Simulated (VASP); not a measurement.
# Ca3SbP (Pm-3m) in VASP: single point with LDA

Aim: the single point of Ca3SbP with LDA.

All numbers are computed with VASP 6.6.1; they aren't measurements. Logs are shortened: lines on timing, memory, paths and dates and some standing lists are left out, and cuts for length are marked.

### 1 The cell of the first run

The structure is cubic, space group Pm-3m (No. 221). Conventional cell: a = 5.382 Å, b = 5.382 Å, c = 5.382 Å, α = 90.00°, β = 90.00°, γ = 90.00°. Ca (site symmetry 4/mmm) has 2 P at 2.69 Å within 3.5 Å. Sb (site symmetry m-3m) has 12 Ca at 3.81 Å and 8 P at 4.66 Å within 5.0 Å. Within 3.5 Å of P (site symmetry m-3m) lie 6 Ca at 2.69 Å.

### 2 Single point, LDA

Input file INCAR:

```
SYSTEM = Ca3SbP
PREC     = Accurate       ! precision mode
ENCUT    = 500            ! plane-wave cutoff, eV
EDIFF    = 1E-6           ! SCF threshold, eV
ISMEAR   = 0              ! smearing method
SIGMA    = 0.05           ! smearing width, eV
LREAL    = .False.        ! projectors in reciprocal space
LASPH    = .True.         ! aspherical terms in the spheres
NELM     = 120            ! most SCF steps
ALGO     = Normal         ! electronic algorithm
ISIF     = 2              ! what is computed and relaxed
LWAVE    = .False.        ! write WAVECAR
LCHARG   = .False.        ! write CHGCAR
GGA      = CA             ! functional
NBANDS   = 28             ! bands
GGA_COMPAT= .False.
```

Input file KPOINTS:

```
Automatic mesh
0
Gamma
  6 6 6
  0 0 0
```

Input file POSCAR:

```
Ca3SbP
1.0
    5.3824437700      0.0000000000      0.0000000000
    0.0000000000      5.3824437700      0.0000000000
    0.0000000000      0.0000000000      5.3824437700
Ca Sb P
3 1 1
Direct
    0.0000000000      0.5000000000      0.5000000000
    0.5000000000      0.0000000000      0.5000000000
    0.5000000000      0.5000000000      0.0000000000
    0.0000000000      0.0000000000      0.0000000000
    0.5000000000      0.5000000000      0.5000000000
```

Potentials or basis: VASP PAW LDA potentials, release 64 (Ca_sv, Sb, P).

Run with:

```sh
$ cat potpaw_LDA.64/Ca_sv/POTCAR potpaw_LDA.64/Sb/POTCAR potpaw_LDA.64/P/POTCAR > POTCAR
$ mpirun -np 1 vasp_std > vasp.out
```

OUTCAR:

```text
SYSTEM = Ca3SbP
   PREC = Accurate
   ENCUT = 500
   EDIFF = 1E-6
   ISMEAR = 0
   LREAL = .False.
   LASPH = .True.
   NELM = 120
   ISIF = 2
   GGA = CA

 ion  position               nearest neighbor table
   1  0.000  0.500  0.500-   5 2.69   5 2.69
   2  0.500  0.000  0.500-   5 2.69   5 2.69
   3  0.500  0.500  0.000-   5 2.69   5 2.69
   4  0.000  0.000  0.000-
   5  0.500  0.500  0.500-   1 2.69   2 2.69   3 2.69   3 2.69   2 2.69   1 2.69

  LATTYP: Found a simple cubic cell.
 ALAT       =     5.3824437700

  Lattice vectors:

 A1 = (   5.3824437700,   0.0000000000,   0.0000000000)
 A2 = (   0.0000000000,   5.3824437700,   0.0000000000)
 A3 = (   0.0000000000,   0.0000000000,   5.3824437700)

Analysis of symmetry for initial positions (statically):
=====================================================================
 Subroutine PRICEL returns:
 Original cell was already a primitive cell.

 Routine SETGRP: Setting up the symmetry group for a
 simple cubic supercell.

 Subroutine GETGRP returns: Found 48 space group operations
 (whereof 48 operations were pure point group operations)
 out of a pool of 48 trial point group operations.

The static configuration has the point symmetry O_h .

Analysis of symmetry for dynamics (positions and initial velocities):
=====================================================================
 Subroutine PRICEL returns:
 Original cell was already a primitive cell.

 Routine SETGRP: Setting up the symmetry group for a
 simple cubic supercell.

 Subroutine GETGRP returns: Found 48 space group operations
 (whereof 48 operations were pure point group operations)
 out of a pool of 48 trial point group operations.

The dynamic configuration has the point symmetry O_h .

 Subroutine INISYM returns: Found 48 space group operations
 (whereof 48 operations are pure point group operations),
 and found     1 'primitive' translations

----------------------------------------------------------------------------------------

                                     Primitive cell

  volume of cell :     155.9332

  direct lattice vectors                    reciprocal lattice vectors
     5.382443770  0.000000000  0.000000000     0.185789214  0.000000000  0.000000000
     0.000000000  5.382443770  0.000000000     0.000000000  0.185789214  0.000000000
     0.000000000  0.000000000  5.382443770     0.000000000  0.000000000  0.185789214
[... 85 lines left out ...]
   EDIFF  = 0.1E-05   stopping-criterion for ELM
   LREAL  =      F    real-space projection
   EDIFFG = 0.1E-04   stopping-criterion for IOM
   NSW    =      0    number of steps for IOM
   IBRION =     -1    ionic relax: 0-MD 1-quasi-New 2-CG
   NFREE  =      0    steps in history (QN), initial steepest desc. (CG)
   ISIF   =      2    stress and relaxation
   ISYM   =      2    0-nonsym 1-usesym 2-fastsym
   POTIM  = 0.5000    time-step for ionic-motion
   TEBEG  =    0.0;   TEEND  =   0.0 temperature during run
   PSTRESS=    0.0 pullay stress
   NELECT =      40.0000    total number of electrons
   NUPDOWN=      -1.0000    fix difference up-down
   EMIN   =  10.00;   EMAX   =-10.00  energy-range for DOS
   EFERMI =   0.00;   METHOD = LEGACY
   ISMEAR =     0;   SIGMA  =   0.05  broadening in eV -4-tet -1-fermi 0-gaus
   EFERMI_NEDOS =   21; number of points for ismear=-14 and -15
   IALGO  =     38    algorithm
   IMIX   =      4    mixing-type and parameters
     AMIX     =   0.40;   BMIX     =  1.00
     AMIX_MAG =   1.60;   BMIX_MAG =  1.00
  volume/ion in A,a.u.               =      31.19       210.46
  Fermi-wavevector in a.u.,A,eV,Ry     =   1.040196  1.965686 14.721619  1.082008
  Thomas-Fermi vector in A             =   2.174761
   LORBIT       =      0    0 simple, 1 ext, 2 COOP (PROOUT), +10 PAW based schemes
   GGA     = CA    functional components
   LHFCALC =     F    Hartree Fock is set to
   AEXX    =    0.0000 exact exchange contribution
   IVDW    =     0    specifies the selected vdW correction
   LEPSILON=     F    determine dielectric tensor
   LRPA    =     F    only Hartree local field effects (RPA)
 non-spin polarized calculation
 Gauss-broadening in eV      SIGMA  =   0.05
  energy-cutoff  :      500.00
  volume of cell :      155.93
 maximum number of plane-waves:      3984
 NGX is ok and might be reduce to    40

 number of electron      39.9999994 magnetization

 Free energy of the ion-electron system (eV)
  ---------------------------------------------------
  ext. energy  EPLUGINS =         0.00000000
  ---------------------------------------------------
  free energy    TOTEN  =       -22.52373212 eV

  energy without entropy =      -22.52373212  energy(sigma->0) =      -22.52373212

 E-fermi :   3.5117     XC(G=0):  -8.8352

 val. band max:        3.2386871717   @ k =   0.0000   0.0000   0.0000
 cond. band min:       3.7545842846   @ k =   0.0000   0.0000   0.0000
 fundamental gap:      0.5158971129
 Fermi energy:         3.5116577313

 k-point     1 :       0.0000    0.0000    0.0000
  band No.  band energies     occupation
      1     -37.4702      2.00000
      2     -37.4463      2.00000
      3     -37.4463      2.00000
      4     -18.8667      2.00000
      5     -18.8667      2.00000
      6     -18.8667      2.00000
[... 609 lines left out ...]
     27       5.9990      0.00000
     28       7.0667      0.00000

------------------------ aborting loop because EDIFF is reached ----------------------------------------

  FORCE on cell =-STRESS in cart. coord.  units (eV):
  Direction    XX          YY          ZZ          XY          YZ          ZX
  --------------------------------------------------------------------------------------
  -------------------------------------------------------------------------------------
  Total       -2.6404028     -2.6404028     -2.6404028     -0.0000000     -0.0000000      0.0000000
  in kB      -27.1295292    -27.1295292    -27.1295292     -0.0000000     -0.0000000      0.0000000
  external PRESSURE =     -27.1295292 kB  Pullay stress =       0.0000000 kB

 VOLUME and BASIS-vectors are now :
 -----------------------------------------------------------------------------
  energy-cutoff  :      500.00
  volume of cell :      155.93
      direct lattice vectors                 reciprocal lattice vectors
     5.382443770  0.000000000  0.000000000     0.185789214  0.000000000  0.000000000
     0.000000000  5.382443770  0.000000000     0.000000000  0.185789214  0.000000000
     0.000000000  0.000000000  5.382443770     0.000000000  0.000000000  0.185789214

 POSITION                                       TOTAL-FORCE (eV/Angst)
 -----------------------------------------------------------------------------------
      0.00000      2.69122      2.69122         0.000000      0.000000      0.000000
      2.69122      0.00000      2.69122         0.000000      0.000000      0.000000
      2.69122      2.69122      0.00000         0.000000      0.000000      0.000000
      0.00000      0.00000      0.00000         0.000000      0.000000      0.000000
      2.69122      2.69122      2.69122         0.000000      0.000000      0.000000
 -----------------------------------------------------------------------------------
    total drift:                               -0.000000     -0.000000     -0.000000

  FREE ENERGIE OF THE ION-ELECTRON SYSTEM (eV)
  ---------------------------------------------------
  free  energy   TOTEN  =       -22.5237321174 eV

  energy  without entropy=      -22.5237321174  energy(sigma->0) =      -22.52373212
```

It took 84 s on 1 thread of Intel Xeon 8481C, shared host; peak memory 0.24 GiB.

Results:

| Property | Result |
| --- | --- |
| Free energy | -22.5237 eV |
| Pressure | -2.7 GPa |
| Band gap on the k mesh | 0.52 eV |

Caveat: semilocal functionals underestimate gaps, and a narrow one can read as zero; spin-orbit coupling is left out, which moves the levels of the heavy elements.
